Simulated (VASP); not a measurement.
Set up this calculation in VASP 6.6.1, as the native input.

```
Task                   : single point
Functional             : PBE
Potentials or basis    : VASP PAW PBE potentials, release 64 (Ga_d, N)
Cutoff                 : 600 eV
k mesh                 : 6 × 6 × 6
Occupations            : gaussian, width 0.01 eV
Spin                   : no spin polarisation
Dipole correction      : no
Further INCAR settings : ALGO = Normal; EDIFF = 1e-06; NBANDS = 16
```

The structure of GaN lies in POSCAR:

```
GaN
1.0
    0.0000000000      2.1085152350      2.1085152350
    2.1085152350      0.0000000000      2.1085152350
    2.1085152350      2.1085152350      0.0000000000
Ga N
1 1
Direct
    0.0000000000      0.0000000000      0.0000000000
    0.5000000000      0.5000000000      0.5000000000
```

These files were run (other wordings do the same):

INCAR

```
PREC = Accurate
ENCUT = 600
EDIFF = 1E-6
ISMEAR = 0
SIGMA = 0.01
LREAL = False
LASPH = True
NELM = 120
ALGO = Normal
ISIF = 2
LWAVE = False
LCHARG = False
GGA = PE
NBANDS = 16
GGA_COMPAT = False
```

KPOINTS

```
Automatic mesh
0
Gamma
  6 6 6
```

Potentials or basis: VASP PAW PBE potentials, release 64 (Ga_d, N).

Launch:

```console
$ cat potpaw_PBE.64/Ga_d/POTCAR potpaw_PBE.64/N/POTCAR > POTCAR
$ mpirun -np 1 vasp_std > vasp.out
```

Results of the run:

```json
{"Pressure": "8.7 GPa", "Band gap on the k mesh": "0.61 eV, indirect (least direct gap 2.83 eV)"}
```

Caveat: the k points lie up to 0.43 Å⁻¹ apart.

Wall time 5.3 s on 1 thread of AMD EPYC 7R13 Processor (Zen 3) (shared host), peak memory 0.11 GiB.
